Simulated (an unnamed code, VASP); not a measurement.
## Ge: VASP beside the unnamed code

```xyz
6
Lattice="2.5801 -5.5027 0.0000 2.5801 5.5027 0.0000 0.0000 0.0000 3.6671" Properties=species:S:1:pos:R:3 pbc="T T T"
Ge    1.0928    1.2090    1.8335
Ge    4.0673   -1.2090    1.8335
Ge    1.0928   -1.2090    1.8335
Ge    4.0673    1.2090    1.8335
Ge    1.2900    2.7514    0.0000
Ge    1.2900   -2.7514    0.0000
```

Alike in both runs: task relaxation of cell and atoms; functional PBE; k mesh 4 × 4 × 6; occupations gaussian, width 0.1 eV; no spin polarisation.

```csv
,VASP,unnamed code
version,VASP 6.6.1,unnamed code
potentials or method,"VASP PAW PBE potentials, release 64 (Ge_d), cutoff 600 eV","scalar-relativistic, plane waves, PAW"
valence electrons in the cell,84,84
```

```csv
,VASP,unnamed code,unnamed code less VASP
"gap on the k mesh at the Fermi level, each at its own relaxed structure (eV)",none,none,-
relaxed volume (Å³/atom),21.67,21.64,-0.030
relaxed length of the cell vector where the two differ most in proportion (Å),3.825,3.812,-0.0128
```

A gap of «none» marks a metal or a gap that the smearing closes.

Noted on VASP's run: the volume moved by over 15 %.

Run times:

- unnamed code: 126 s of wall time on 1 thread of an Arm Neoverse V2, started by `dft run input.yaml --threads 1 --pin off --max-ram 2560MiB --backend cpu --events-out ev --progress --plain --runs-dir out`.

Each time is that of a single run on a host shared with other jobs, which can slow it. The unnamed code's time covers its whole relaxation, of 15 steps. The unnamed code was a development build. These times show the scale of the cost.
